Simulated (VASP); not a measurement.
# NdGaO2 (P6/mmm) in VASP: notebook

The runs below take NdGaO2 through single point, relaxation of cell and atoms, with PBE.

Program: VASP 6.6.1. These are calculated values, not measurements. Logs are shortened: lines on timing, memory, paths and dates and some standing lists are left out, and cuts for length are marked.

## Step 1: The cell of the first run

It takes space group P6/mmm (No. 191, hexagonal). The conventional cell has a = 3.815 Å, b = 3.815 Å, c = 5.713 Å, α = 90.00°, β = 90.00°, γ = 120.00°. Nd (site symmetry 6/mmm) has 2 Ga at 2.86 Å and 12 O at 3.61 Å and 6 Nd at 3.82 Å within 3.9 Å. Within 2.9 Å of Ga (site symmetry 6/mmm) lie 6 O at 2.20 Å and 2 Nd at 2.86 Å. Within 2.9 Å of O (site symmetry -6m2) lie 3 O at 2.20 Å and 3 Ga at 2.20 Å.

The cell was generated, and may not be a known phase.

## Step 2: Single point, PBE

Input file INCAR:

```
SYSTEM = NdGaO2
ALGO = Normal
EDIFF = 1E-6
ENCUT = 600
GGA = PE
GGA_COMPAT = .FALSE.
ISIF = 2
ISMEAR = 0
LASPH = .TRUE.
LCHARG = .TRUE.
LELF = .TRUE.
LMAXMIX = 6
LREAL = .FALSE.
LVHAR = .TRUE.
LWAVE = .FALSE.
NBANDS = 26
NELM = 200
PREC = Accurate
SIGMA = 0.1
```

Input file KPOINTS:

```
k-points
0
G
  6 6 4
  0 0 0
```

Input file POSCAR:

```
NdGaO2
1.0
    3.8150332650     -0.0000000029      0.0000000000
   -1.9075166300      3.3039157252      0.0000000000
    0.0000000000      0.0000000000      5.7132745913
Nd Ga O
1 1 2
Direct
    0.0000000000      0.0000000000      0.5000000000
    0.0000000000      0.0000000000      0.0000000000
    0.3333333333      0.6666666667      0.0000000000
    0.6666666667      0.3333333333      0.0000000000
```

Potentials or basis: VASP PAW PBE potentials, release 64 (Nd_3, Ga_d, O), 4f in core.

Command:

```bash
$ cat potpaw_PBE.64/Nd_3/POTCAR potpaw_PBE.64/Ga_d/POTCAR potpaw_PBE.64/O/POTCAR > POTCAR
$ mpirun -np 1 vasp_std > vasp.out
```

OUTCAR:

```text
SYSTEM = NdGaO2
   EDIFF = 1E-6
   ENCUT = 600
   GGA = PE
   ISIF = 2
   ISMEAR = 0
   LASPH = .TRUE.
   LREAL = .FALSE.
   NELM = 200
   PREC = Accurate

 ion  position               nearest neighbor table
   1  0.000  0.000  0.500-   2 2.86   2 2.86
   2  0.000  0.000  0.000-   3 2.20   4 2.20   3 2.20   4 2.20   4 2.20   3 2.20   1 2.86   1 2.86

   3  0.333  0.667  0.000-   2 2.20   2 2.20   2 2.20
   4  0.667  0.333  0.000-   2 2.20   2 2.20   2 2.20

  LATTYP: Found a hexagonal cell.
 ALAT       =     3.8150332650
 C/A-ratio  =     1.4975687483

  Lattice vectors:

 A1 = (   3.8150332650,  -0.0000000029,   0.0000000000)
 A2 = (  -1.9075166300,   3.3039157252,   0.0000000000)
 A3 = (   0.0000000000,   0.0000000000,   5.7132745913)

Analysis of symmetry for initial positions (statically):
=====================================================================
 Subroutine PRICEL returns:
 Original cell was already a primitive cell.

 Routine SETGRP: Setting up the symmetry group for a
 hexagonal supercell.

 Subroutine GETGRP returns: Found 24 space group operations
 (whereof 24 operations were pure point group operations)
 out of a pool of 24 trial point group operations.

The static configuration has the point symmetry D_6h.

Analysis of symmetry for dynamics (positions and initial velocities):
=====================================================================
 Subroutine PRICEL returns:
 Original cell was already a primitive cell.

 Routine SETGRP: Setting up the symmetry group for a
 hexagonal supercell.

 Subroutine GETGRP returns: Found 24 space group operations
 (whereof 24 operations were pure point group operations)
 out of a pool of 24 trial point group operations.

The dynamic configuration has the point symmetry D_6h.

 Subroutine INISYM returns: Found 24 space group operations
 (whereof 24 operations are pure point group operations),
 and found     1 'primitive' translations

----------------------------------------------------------------------------------------

                                     Primitive cell

  volume of cell :      72.0132

  direct lattice vectors                    reciprocal lattice vectors
     3.815033265 -0.000000003  0.000000000     0.262120912  0.151335579  0.000000000
    -1.907516630  3.303915725  0.000000000     0.000000000  0.302671159  0.000000000
     0.000000000  0.000000000  5.713274591     0.000000000  0.000000000  0.175030971

  length of vectors
     3.815033265  3.815033265  5.713274591     0.302671159  0.302671159  0.175030971

  position of ions in fractional coordinates (direct lattice)
     0.000000000  0.000000000  0.500000000
     0.000000000  0.000000000  0.000000000
     0.333333333  0.666666667  0.000000000
     0.666666667  0.333333333  0.000000000

  ion indices of the primitive-cell ions
   primitive index   ion index
                 1           1
                 2           2
                 3           3
                 4           4

----------------------------------------------------------------------------------------

 KPOINTS: k-points

Automatic generation of k-mesh.
 Grid dimensions read from file:
 generate k-points for:    6    6    4

 Generating k-lattice:

  Cartesian coordinates                     Fractional coordinates (reciprocal lattice)
     0.043686819  0.025222597  0.000000000     0.166666667  0.000000000  0.000000000
     0.000000000  0.050445193  0.000000000     0.000000000  0.166666667  0.000000000
     0.000000000  0.000000000  0.043757743     0.000000000  0.000000000  0.250000000

  Length of vectors
     0.050445193  0.050445193  0.043757743

  Shift w.r.t. Gamma in fractional coordinates (k-lattice)
     0.000000000  0.000000000  0.000000000

 Subroutine IBZKPT returns following result:
 ===========================================

 Found     21 irreducible k-points:

 Following reciprocal coordinates:
            Coordinates               Weight
  0.000000  0.000000  0.000000      1.000000
  0.166667 -0.000000  0.000000      6.000000
  0.333333 -0.000000  0.000000      6.000000
  0.500000 -0.000000  0.000000      3.000000
  0.166667  0.166667  0.000000      6.000000
  0.333333  0.166667  0.000000     12.000000
[... 13 lines left out ...]
  0.333333  0.166667  0.500000     12.000000
  0.333333  0.333333  0.500000      2.000000
   k-points           NKPTS =     21   k-points in BZ     NKDIM =     21   number of bands    NBANDS=     26
   number of dos      NEDOS =    301   number of ions     NIONS =      4
   total plane-waves  NPLWV =  43200
   dimension x,y,z NGX =    30 NGY =   30 NGZ =   48
   dimension x,y,z NGXF=    60 NGYF=   60 NGZF=   96
   ions per type =               1   1   2
   NGX,Y,Z   is equivalent  to a cutoff of  13.07, 13.07, 13.97 a.u.
   NGXF,Y,Z  is equivalent  to a cutoff of  26.15, 26.15, 27.93 a.u.
 SYSTEM =  NdGaO2
   PREC   = accura    normal or accurate (medium, high low for compatibility)
   ISTART =      0    job   : 0-new  1-cont  2-samecut
   ICHARG =      2    charge: 1-file 2-atom 10-const
   ISPIN  =      1    spin polarized calculation?
   LNONCOLLINEAR =      F non collinear calculations
   LSORBIT =      F    spin-orbit coupling
   LASPH  =      T    aspherical Exc in radial PAW
   ENCUT  =  600.0 eV  44.10 Ry    6.64 a.u.   7.62  7.62 11.41*2*pi/ulx,y,z
   NELM   =    200;   NELMIN=  2; NELMDL= -5     # of ELM steps
   EDIFF  = 0.1E-05   stopping-criterion for ELM
   LREAL  =      F    real-space projection
   EDIFFG = 0.1E-04   stopping-criterion for IOM
   NSW    =      0    number of steps for IOM
   IBRION =     -1    ionic relax: 0-MD 1-quasi-New 2-CG
   NFREE  =      0    steps in history (QN), initial steepest desc. (CG)
   ISIF   =      2    stress and relaxation
   ISYM   =      2    0-nonsym 1-usesym 2-fastsym
   POTIM  = 0.5000    time-step for ionic-motion
   TEBEG  =    0.0;   TEEND  =   0.0 temperature during run
   PSTRESS=    0.0 pullay stress
   NELECT =      36.0000    total number of electrons
   NUPDOWN=      -1.0000    fix difference up-down
   EMIN   =  10.00;   EMAX   =-10.00  energy-range for DOS
   EFERMI =   0.00;   METHOD = LEGACY
   ISMEAR =     0;   SIGMA  =   0.10  broadening in eV -4-tet -1-fermi 0-gaus
   EFERMI_NEDOS =   21; number of points for ismear=-14 and -15
   IALGO  =     38    algorithm
   IMIX   =      4    mixing-type and parameters
     AMIX     =   0.40;   BMIX     =  1.00
     AMIX_MAG =   1.60;   BMIX_MAG =  1.00
  volume/ion in A,a.u.               =      18.00       121.49
  Fermi-wavevector in a.u.,A,eV,Ry     =   1.299286  2.455295 22.968607  1.688145
  Thomas-Fermi vector in A             =   2.430560
   LORBIT       =      0    0 simple, 1 ext, 2 COOP (PROOUT), +10 PAW based schemes
   GGA     = PE    functional components
   LHFCALC =     F    Hartree Fock is set to
   AEXX    =    0.0000 exact exchange contribution
   IVDW    =     0    specifies the selected vdW correction
   LEPSILON=     F    determine dielectric tensor
   LRPA    =     F    only Hartree local field effects (RPA)
 non-spin polarized calculation
 Gauss-broadening in eV      SIGMA  =   0.10
  energy-cutoff  :      600.00
  volume of cell :       72.01
 maximum number of plane-waves:      2441
   NGX = 15   NGY = 15   NGZ = 23

 number of electron      35.9999998 magnetization

 Free energy of the ion-electron system (eV)
  ---------------------------------------------------
  ext. energy  EPLUGINS =         0.00000000
  ---------------------------------------------------
  free energy    TOTEN  =       -17.25980220 eV

  energy without entropy =      -17.22371243  energy(sigma->0) =      -17.24175731

 E-fermi :   3.7285     XC(G=0): -10.1235

 val. band max:        3.6729631063   @ k =   0.5000  -0.0000   0.5000
 cond. band min:       3.7380783551   @ k =   0.3333   0.1667   0.2500
 fundamental gap:      0.0651152488
 Fermi energy:         3.7285021605

 k-point     1 :       0.0000    0.0000    0.0000
  band No.  band energies     occupation
      1     -34.9024      2.00000
      2     -16.1411      2.00000
      3     -15.7111      2.00000
      4     -15.7111      2.00000
      5     -15.7057      2.00000
      6     -12.0714      2.00000
[... 18 lines left out ...]
     25       9.4077      0.00000
     26      11.9635      0.00000

 k-point     2 :       0.1667   -0.0000    0.0000
  band No.  band energies     occupation
      1     -34.8903      2.00000
      2     -16.1210      2.00000
      3     -15.8689      2.00000
      4     -15.7432      2.00000
      5     -15.4866      2.00000
      6     -12.4857      2.00000
[... 18 lines left out ...]
     25       9.7320      0.00000
     26      11.8371      0.00000

 k-point     3 :       0.3333   -0.0000    0.0000
  band No.  band energies     occupation
      1     -34.8662      2.00000
      2     -16.1322      2.00000
      3     -16.0804      2.00000
      4     -15.8064      2.00000
      5     -14.9584      2.00000
      6     -13.2096      2.00000
[... 18 lines left out ...]
     25       9.9819      0.00000
     26      11.2429      0.00000

 k-point     4 :       0.5000   -0.0000    0.0000
  band No.  band energies     occupation
      1     -34.8540      2.00000
      2     -16.2582      2.00000
      3     -16.0599      2.00000
      4     -15.8376      2.00000
      5     -14.4777      2.00000
      6     -13.7316      2.00000
[... 18 lines left out ...]
     25       9.5409      0.00000
     26      11.8390      0.00000
[... 409 lines left out ...]
      1     -34.8717      2.00000
      2     -16.1941      2.00000
      3     -16.0272      2.00000
      4     -15.8191      2.00000
      5     -15.0767      2.00000
      6     -13.0060      2.00000
[... 18 lines left out ...]
     25      12.1674      0.00000
     26      12.4780      0.00000

 k-point    20 :       0.3333    0.1667    0.5000
  band No.  band energies     occupation
      1     -34.8536      2.00000
      2     -16.1794      2.00000
      3     -16.1218      2.00000
      4     -15.9108      2.00000
      5     -14.5556      2.00000
      6     -13.6306      2.00000
[... 18 lines left out ...]
     25      10.1589      0.00000
     26      12.7166      0.00000

 k-point    21 :       0.3333    0.3333    0.5000
  band No.  band energies     occupation
      1     -34.8475      2.00000
      2     -16.1031      2.00000
      3     -16.0877      2.00000
      4     -16.0877      2.00000
      5     -14.0840      2.00000
      6     -14.0840      2.00000
[... 18 lines left out ...]
     25      11.5611      0.00000
     26      11.5611      0.00000

------------------------ aborting loop because EDIFF is reached ----------------------------------------

  FORCE on cell =-STRESS in cart. coord.  units (eV):
  Direction    XX          YY          ZZ          XY          YZ          ZX
  --------------------------------------------------------------------------------------
  -------------------------------------------------------------------------------------
  Total        0.1242474      0.1242474      0.0680600     -0.0000000      0.0000000      0.0000000
  in kB        2.7643022      2.7643022      1.5142250     -0.0000000      0.0000000      0.0000000
  external PRESSURE =       2.3476098 kB  Pullay stress =       0.0000000 kB

 VOLUME and BASIS-vectors are now :
 -----------------------------------------------------------------------------
  energy-cutoff  :      600.00
  volume of cell :       72.01
      direct lattice vectors                 reciprocal lattice vectors
     3.815033265 -0.000000003  0.000000000     0.262120912  0.151335579  0.000000000
    -1.907516630  3.303915725  0.000000000     0.000000000  0.302671159  0.000000000
     0.000000000  0.000000000  5.713274591     0.000000000  0.000000000  0.175030971

 POSITION                                       TOTAL-FORCE (eV/Angst)
 -----------------------------------------------------------------------------------
      0.00000      0.00000      2.85664         0.000000     -0.000000      0.000000
      0.00000      0.00000      0.00000         0.000000     -0.000000      0.000000
      0.00000      2.20261      0.00000         0.000000     -0.000000     -0.000000
      1.90752      1.10131      0.00000        -0.000000      0.000000      0.000000
 -----------------------------------------------------------------------------------
    total drift:                               -0.000000      0.000000      0.000000

  FREE ENERGIE OF THE ION-ELECTRON SYSTEM (eV)
  ---------------------------------------------------
  free  energy   TOTEN  =       -17.2598021961 eV

  energy  without entropy=      -17.2237124330  energy(sigma->0) =      -17.24175731
```

It took 45 s on 1 thread of Intel Xeon Platinum 8375C at 2.90GHz (Ice Lake), shared host; peak memory 0.22 GiB.

What came out:

```yaml
Free_energy: -17.2598 eV
Pressure: 0.2 GPa
Band_gap_on_the_k_mesh: zero (bands 18 and 19 overlap by 1.47 eV)
```

Stress tensor (GPa, compression positive):
```
0.28 0.00 0.00
0.00 0.28 0.00
0.00 0.00 0.15
```

Levels at points of the mesh, in eV from the Fermi level:
```
           k point  band 14  band 15  band 16  band 17  band 18  band 19  band 20  band 21  band 22  band 23
(0.00, 0.00, 0.00)    -4.20    -3.26    -2.32    -2.32    -2.07    -1.20     1.46     1.46     3.12     3.12
(0.50, 0.00, 0.00)    -3.60    -2.45    -1.55    -0.99    -0.08     0.32     1.53     2.41     2.69     2.92
(0.00, 0.00, 0.50)    -4.19    -2.40    -2.40    -1.69    -1.67    -1.21     0.90     1.38     1.38     3.24
(0.50, 0.00, 0.50)    -3.29    -3.04    -1.68    -0.78    -0.07    -0.06     0.48     1.91     2.63     3.54
```

Caveat: spin-orbit coupling is left out, which moves the levels of the heavy elements; the 4f electrons are frozen in the core, so they carry no moment and show no levels; the run has no spin polarisation. With open d or f shells a metallic result of PBE can be an artefact of self-interaction; +U or a hybrid may open a gap.

[end of part 1 of 2]

The gap in the log of VASP goes by the Fermi energy; the results here count the filled bands.